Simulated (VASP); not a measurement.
Wanted: the native input for a VASP 6.6.1 run.

| Item | Value |
| --- | --- |
| Task | relaxation of cell and atoms |
| Functional | PBE |
| Potentials or basis | VASP PAW PBE potentials, release 64 (Be, Te) |
| Cutoff | 600 eV |
| k mesh | 6 × 6 × 10 |
| Occupations | gaussian, width 0.1 eV |
| Spin | no spin polarisation |
| Dipole correction | no |
| Further INCAR settings | ALGO = Normal; EDIFF = 1e-06; IBRION = 2; EDIFFG = -0.01; NSW = 100; ISIF = 3 |

The structure of BeTe3 lies in POSCAR:

```
BeTe3
1.0
    8.3972840556      0.0000000000      0.0000000000
   -4.1986420278      7.2722613150      0.0000000000
    0.0000000000      0.0000000000      3.5825441275
Be Te
2 6
Direct
    0.3333333333      0.6666666667      0.7500000000
    0.6666666667      0.3333333333      0.2500000000
    0.2023004554      0.4046009108      0.2500000000
    0.5953990892      0.7976995446      0.2500000000
    0.2023004554      0.7976995446      0.2500000000
    0.7976995446      0.5953990892      0.7500000000
    0.4046009108      0.2023004554      0.7500000000
    0.7976995446      0.2023004554      0.7500000000
```

The cell was generated, and may not be a known phase.

These files were run (other wordings do the same):

INCAR

```
ALGO = Normal
EDIFF = 1E-6
EDIFFG = -0.01
ENCUT = 600
GGA = PE
IBRION = 2
ISIF = 3
ISMEAR = 0
LASPH = T
LCHARG = F
LREAL = F
LWAVE = F
NELM = 80
NSW = 100
PREC = Accurate
SIGMA = 0.1
```

KPOINTS

```
k-points
0
Gamma
  6 6 10
```

Potentials or basis: VASP PAW PBE potentials, release 64 (Be, Te).

Run with:

```sh
$ cat potpaw_PBE.64/Be/POTCAR potpaw_PBE.64/Te/POTCAR > POTCAR
$ mpirun -np 1 vasp_std > vasp.out
```

Results of the run:

The relaxed volume is 27.52 Å³/atom. The relaxed cell is a = 8.438 Å, b = 8.438 Å, c = 3.571 Å, α = 90.00°, β = 90.00°, γ = 120.00°. The space group after relaxing (to 0.1 Å) is P6_3/mmc (No. 194) and the energy gained by relaxing is 0.2 meV/atom. The ionic steps are 9. The pressure after relaxing is 0.0 GPa and the band gap on the k mesh is zero (bands 20 and 21 overlap by 1.24 eV).

Caveat: spin-orbit coupling is left out, which moves the levels of the heavy elements.

Wall time 10 min on 1 thread of Intel(R) Xeon(R) 6975P-C (Granite Rapids), on a shared host, peak memory 0.56 GiB.
